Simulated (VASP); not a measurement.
## Ga16As15 (a cell with a defect): relaxation of the atoms with PBE

Ga16As15 (a cell with a defect):

```
Ga As
1.0
    -5.66497    5.66497   -5.66497
     5.66497    5.66497    5.66497
     5.66497   -5.66497   -5.66497
Ga As
16 15
Direct
  0.00000 0.00000 0.00000
  0.00000 0.25000 0.75000
  0.99475 0.49631 0.49239
  0.00185 0.77056 0.25973
  0.25000 0.00000 0.75000
  0.28056 0.25270 0.46453
  0.25000 0.50000 0.25000
  0.25575 0.77017 0.00578
  0.49571 0.97624 0.49992
  0.50000 0.25000 0.25000
  0.48833 0.49623 0.99838
  0.48441 0.73508 0.74214
  0.75099 0.00921 0.24867
  0.71510 0.25287 0.99966
  0.77214 0.52913 0.77621
  0.73793 0.73482 0.48782
  0.25000 0.25000 0.25000
  0.02180 0.25269 0.47189
  0.97849 0.50313 0.23762
  0.01988 0.79291 0.02369
  0.26274 0.01191 0.51027
  0.23353 0.50269 0.98212
  0.24043 0.75245 0.74424
  0.50637 0.01161 0.26671
  0.46818 0.25259 0.02538
  0.50350 0.49345 0.75101
  0.47963 0.71239 0.48346
  0.72845 0.00260 0.98727
  0.74797 0.25268 0.75169
  0.74742 0.49354 0.50761
  0.74026 0.75275 0.24406
```

```yaml
Program: VASP 6.6.1
Task: relaxation of the atoms
Functional: PBE
Potentials_or_basis: VASP PAW PBE potentials, release 64 (Ga_d, As)
Cutoff: 450 eV
k_mesh: 1 × 1 × 1
Occupations: fermi-dirac, width 0.01 eV
Spin: no spin polarisation
Dipole_correction: no
Charge: 3
Further_INCAR_settings: LREAL = Auto; ALGO = Normal; EDIFF = 1e-07; IBRION = 2; EDIFFG = -0.02; NSW = 90; NELECT = 280.0
```

* Energy gained by relaxing: 132.8 meV/atom
* Ionic steps: 31
* Largest force after relaxing: 0.020 eV/Å

Forces in eV/Å, atoms in the order of the input:
```
Ga   0.011 -0.001  0.002
Ga   0.000  0.006 -0.011
Ga   0.006 -0.003  0.006
Ga   0.010 -0.003 -0.005
Ga  -0.008  0.008  0.009
Ga  -0.008  0.002  0.006
Ga  -0.015  0.003 -0.003
Ga   0.009  0.014  0.010
Ga   0.000  0.004 -0.014
Ga  -0.009 -0.001  0.012
Ga   0.009 -0.003 -0.013
Ga   0.004 -0.004  0.002
Ga   0.003  0.002 -0.009
Ga   0.011 -0.003 -0.001
Ga  -0.011 -0.001 -0.007
Ga   0.003 -0.012 -0.008
As   0.000  0.010 -0.002
As  -0.003  0.004  0.001
As  -0.003  0.005  0.009
As  -0.001 -0.009  0.003
As   0.005 -0.001 -0.006
As   0.011 -0.001  0.012
As   0.000 -0.006  0.008
As   0.007 -0.001  0.010
As   0.006  0.004 -0.013
As   0.003  0.011  0.006
As  -0.009 -0.003 -0.002
As  -0.011  0.009  0.008
As  -0.008 -0.011 -0.001
As  -0.010 -0.013  0.005
As   0.001 -0.006 -0.009
```

The path:
```
step  energy change (eV)  largest force (eV/Å)  pressure (GPa)
   1              0.0000                7.9620           -1.21
   2             -2.6390                1.8316           -2.51
   3             -2.7802                1.2739           -2.59
   4             -2.7871                1.2713           -2.59
   5             -3.2544                0.9398           -2.90
   6             -3.4524                0.7154           -3.09
   7             -3.6593                0.4369           -3.30
   8             -3.7351                0.5490           -3.49
   9             -3.8658                0.3817           -3.71
  10             -3.9030                0.5064           -3.89
  11             -3.9985                0.2404           -4.11
  12             -4.0272                0.3226           -4.31
  13             -4.0681                0.1290           -4.45
  14             -4.0682                0.1294           -4.45
  15             -4.0808                0.0950           -4.44
  16             -4.0822                0.1206           -4.43
  17             -4.0928                0.0747           -4.41
  18             -4.0965                0.1133           -4.38
  19             -4.1052                0.0692           -4.34
  20             -4.1062                0.0970           -4.32
  21             -4.1112                0.0410           -4.28
  22             -4.1113                0.0506           -4.28
  23             -4.1133                0.0366           -4.26
  24             -4.1133                0.0424           -4.26
  25             -4.1150                0.0362           -4.25
  26             -4.1151                0.0374           -4.25
  27             -4.1163                0.0229           -4.25
  28             -4.1164                0.0302           -4.26
  29             -4.1173                0.0247           -4.27
  30             -4.1174                0.0283           -4.27
  31             -4.1181                0.0196           -4.28
```

Final structure:
```xyz
31
Lattice="-5.6650 5.6650 -5.6650 5.6650 5.6650 5.6650 5.6650 -5.6650 -5.6650" Properties=species:S:1:pos:R:3 pbc="T T T"
Ga    5.5247    5.7938   -5.3920
Ga    5.5699   -2.9325   -3.0044
Ga    0.0235    5.6012   -5.6822
Ga    5.6669    2.8938    2.8865
Ga    2.9893   -2.9402   -5.4301
Ga    2.7756    0.0303   -2.7580
Ga    2.8708    2.8621   -0.0080
Ga    2.8949    5.6856    2.8859
Ga    0.0410   -0.0231   -5.7007
Ga   -0.0003    2.7930   -2.7717
Ga    0.0993    5.6898   -0.0373
Ga    5.7601    2.7917   -2.7738
Ga   -2.8153    2.8510   -5.6962
Ga   -2.7920    5.6049   -2.7945
Ga    2.8052    2.8062   -5.6918
Ga    2.9815    5.7685   -3.0003
As    1.3525    1.4408   -1.2464
As    4.2669   -1.4595   -1.4709
As   -1.3882    7.0827   -4.1926
As    4.2427    4.3034   -6.9358
As    1.4361   -1.4082   -4.1922
As    7.1049   -1.3916   -4.1928
As    7.1700    1.3992   -1.2608
As   -1.3992    1.4235   -4.2418
As    4.2829   -1.4478   -6.9423
As    4.2597    1.4090   -4.1905
As    4.2639    4.2942   -1.4628
As    1.4264   -1.4218   -9.8528
As    1.3639    1.4190   -7.1450
As    1.4315    4.2358   -4.1805
As    1.5133    7.1000   -1.4861
```

Levels at points of the mesh, in eV from the Fermi level:
```
           k point  band 136  band 137  band 138  band 139  band 140  band 141  band 142  band 143  band 144  band 145
(0.00, 0.00, 0.00)     -0.78     -0.76     -0.74     -0.07     -0.04      0.04      1.34      1.38      1.44      1.55
```

It took 85 min on 1 thread of Intel(R) Xeon(R) Platinum 8488C (Sapphire Rapids), on a shared host, peak memory 0.76 GiB.

Caveat: the k points lie up to 0.78 Å⁻¹ apart; the cell carries a net charge on a neutralising background, which shifts energy and pressure; the cell is charged against a uniform background, so pressure and absolute levels hang on convention.
